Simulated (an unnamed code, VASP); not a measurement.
# Sb: VASP beside the unnamed code

The input INCAR:

```
PREC = Accurate ; ENCUT = 520
EDIFF = 1E-6 ; ISMEAR = 0
SIGMA = 0.15 ; LREAL = F
LASPH = T ; NELM = 80
ALGO = Normal ; ISIF = 2
LWAVE = F ; LCHARG = T
GGA = PE ; LELF = T
LVHAR = T ; NBANDS = 12
```

KPOINTS

```
Automatic mesh
0
Gamma
  12 12 12
```

File POSCAR:

```
Sb
1.0
    2.0860823220      1.2044001902      3.8001600000
   -2.0860823220      1.2044001902      3.8001600000
    0.0000000000     -2.4088003803      3.8001600000
Sb
2
Direct
    0.2336400000      0.2336400000      0.2336400000
    0.7663600000      0.7663600000      0.7663600000
```

Input for the unnamed code:

```yaml
crystal:
  lattice:
    - [2.086082322, 1.2044001902, 3.80016]
    - [-2.086082322, 1.2044001902, 3.80016]
    - [0.0, -2.4088003803, 3.80016]
  atoms:
    - { symbol: Sb, position: [0.23364, 0.23364, 0.23364] }
    - { symbol: Sb, position: [0.76636, 0.76636, 0.76636] }
basis:
  ecutwfc: 420
kpoints:
  mp_grid: { grid: [12, 12, 12] }
hamiltonian:
  xc: pbe
scf:
  occupations: { method: gaussian, width: 0.15 }
output:
  forces: true
  stress: true
  eigenvalues: true
```

Change from the starting cell: strain -0.030 along x and y, +0.015 along z, atoms carried along.

Alike in both runs: task single point; functional PBE; k mesh 12 × 12 × 12; occupations gaussian, width 0.15 eV; no spin polarisation.

|  | VASP | unnamed code |
| --- | --- | --- |
| version | VASP 6.6.1 | unnamed code |
| potentials or method | VASP PAW PBE potentials, release 64 (Sb) | scalar-relativistic, plane waves, PAW |
| plane-wave cutoff (eV) | 520 | 420 |
| valence electrons in the cell | 10 | 30 |

The unnamed code gave:

| Quantity | Value |
| --- | --- |
| gap on the k mesh at the Fermi level (eV) | none |
| pressure (GPa) | 6.7 |
| traceless stress, the component that is largest in VASP (GPa) | -1.54 |
| rms of the force components (eV/Å) | 0.279 |

Q: Estimate VASP's values.

A: gap on the k mesh at the Fermi level (eV): none; pressure (GPa): 6.8; traceless stress, the component that is largest in VASP (GPa): -1.58; rms of the force components (eV/Å): 0.315.

Atom by atom the forces differ by 0.036 eV/Å (rms over components). A gap of «none» marks a metal or a gap that the smearing closes. VASP's potentials hold 10 valence electrons a cell and the unnamed code's 30, so a difference there can come from the potentials and not from the codes.

Spin-orbit coupling is off throughout.

Run times:

|  | VASP | unnamed code |
| --- | --- | --- |
| wall time | not given | 9.3 s |
| run on | 1 core | 1 thread |
| processor | AMD EPYC 9R45 (Zen 5) | Arm Neoverse V2 |
| launch command | `mpirun -np 1 vasp_std > vasp.out` | `dft run input.yaml --threads 1 --pin off --max-ram 2560MiB --backend cpu --events-out ev --progress --plain --runs-dir out` |

Each time is that of a single run on a host shared with other jobs, which can slow it. A run may also have computed things that aren't shown. The unnamed code was a development build.
